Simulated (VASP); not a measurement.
Input of a VASP 6.6.1 run:

File INCAR:

```
ALGO = Normal ; EDIFF = 1E-6
ENCUT = 520 ; GGA = PE
ISIF = 2 ; ISMEAR = -1
LASPH = True ; LCHARG = False
LREAL = Auto ; LWAVE = False
NBANDS = 86 ; NELM = 60
PREC = Accurate ; SIGMA = 0.02
```

File KPOINTS:

```
k-points
0
Gamma
  2 2 2
```

The input POSCAR:

```
InAs
1.0
    0.0000000000      6.1091831863      6.1091831863
    6.1091831863      0.0000000000      6.1091831863
    6.1091831863      6.1091831863      0.0000000000
In As
8 8
Direct
    0.0072964746      0.0025611443     -0.0065572596
    0.0000125221     -0.0055212782      0.5019287205
   -0.0006031903      0.5068679242     -0.0031794758
    0.0001758828      0.4997307180      0.5030141357
    0.4991295738     -0.0027810592      0.0050643431
    0.5029426040      0.0057028082      0.5003402921
    0.5046046101      0.5011666710     -0.0060765898
    0.4996596774      0.4902797000      0.5048860717
    0.1208456151      0.1276036380      0.1281262938
    0.1147676340      0.1283967883      0.6254277182
    0.1292645802      0.6301060031      0.1178691125
    0.1260428729      0.6288654118      0.6193919686
    0.6241346648      0.1197723129      0.1277858228
    0.6328240424      0.1191262363      0.6277726307
    0.6205165051      0.6357245939      0.1208472520
    0.6256429679      0.6254480155      0.6273594003
```

Potentials or basis: VASP PAW PBE potentials, release 64 (In_d, As).

Launch:

```console
$ cat potpaw_PBE.64/In_d/POTCAR potpaw_PBE.64/As/POTCAR > POTCAR
$ mpirun -np 1 vasp_std > vasp.out
```

Question: What does it give for the largest force?

Answer: 0.951 eV/Å.

Question: What does it give for the band gap on the k mesh?

Answer: 0.04 eV.

Question: What does it give for the pressure?

Answer: 2.7 GPa.

Stress tensor (GPa, compression positive):
```
 2.76  0.02  0.45
 0.02  2.73 -0.26
 0.45 -0.26  2.66
```

Caveat: the k points lie up to 0.45 Å⁻¹ apart; the atoms stand as in a frame of molecular dynamics; semilocal functionals underestimate gaps, and a narrow one can read as zero; spin-orbit coupling is left out, which moves the levels of the heavy elements.

The PBE single point behind this (16 atoms in its input) took 5 min (wall time) on one MPI rank of Intel Xeon 6975P-C (Granite Rapids). The host was shared with other jobs.
